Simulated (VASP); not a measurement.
Set up this calculation in VASP 6.6.1, as the native input.

```yaml
Task: single point
Functional: PBE
Potentials_or_basis: VASP PAW PBE potentials, release 64 (Hg_sv_GW, H)
Cutoff: 550 eV
k_mesh: 22 × 22 × 22
Occupations: gaussian, width 0.1 eV
Spin: no spin polarisation
Dipole_correction: no
Further_INCAR_settings: ALGO = Normal; EDIFF = 1e-06; NBANDS = 20
```

The structure of HgH3 lies in POSCAR:

```
HgH3
1.0
   -1.5000872863      1.5000872863      3.8782346902
    1.5000872863     -1.5000872863      3.8782346902
    1.5000872863      1.5000872863     -3.8782346902
Hg H
1 3
Direct
    0.0000000000      0.0000000000      0.0000000000
    0.5000000000      0.5000000000      0.0000000000
    0.2500000000      0.7500000000      0.5000000000
    0.7500000000      0.2500000000      0.5000000000
```

One way to write it, as run:

INCAR

```
  ALGO = Normal
  EDIFF = 1E-6
  ENCUT = 550
  GGA = PE
  GGA_COMPAT = F
  ISIF = 2
  ISMEAR = 0
  LASPH = T
  LCHARG = T
  LELF = T
  LREAL = F
  LVHAR = T
  LWAVE = F
  NBANDS = 20
  NELM = 120
  PREC = Accurate
  SIGMA = 0.1
```

KPOINTS

```
k-points
0
Gamma
  22 22 22
```

Potentials or basis: VASP PAW PBE potentials, release 64 (Hg_sv_GW, H).

Run with:

```sh
$ cat potpaw_PBE.64/Hg_sv_GW/POTCAR potpaw_PBE.64/H/POTCAR > POTCAR
$ mpirun -np 1 vasp_std > vasp.out
```

Results of the run:

```yaml
Pressure: -0.3 GPa
Band_gap_on_the_k_mesh: zero (an odd number of electrons rules out a gap without spin polarisation)
```

Caveat: spin-orbit coupling is left out, which moves the levels of the heavy elements; an odd number of electrons without spin polarisation forces a metal; a magnetic or distorted state may lie lower.

Run time: 10 min on 1 thread of Intel(R) Xeon(R) Platinum 8488C (Sapphire Rapids), on a shared host, peak memory 0.8 GiB.
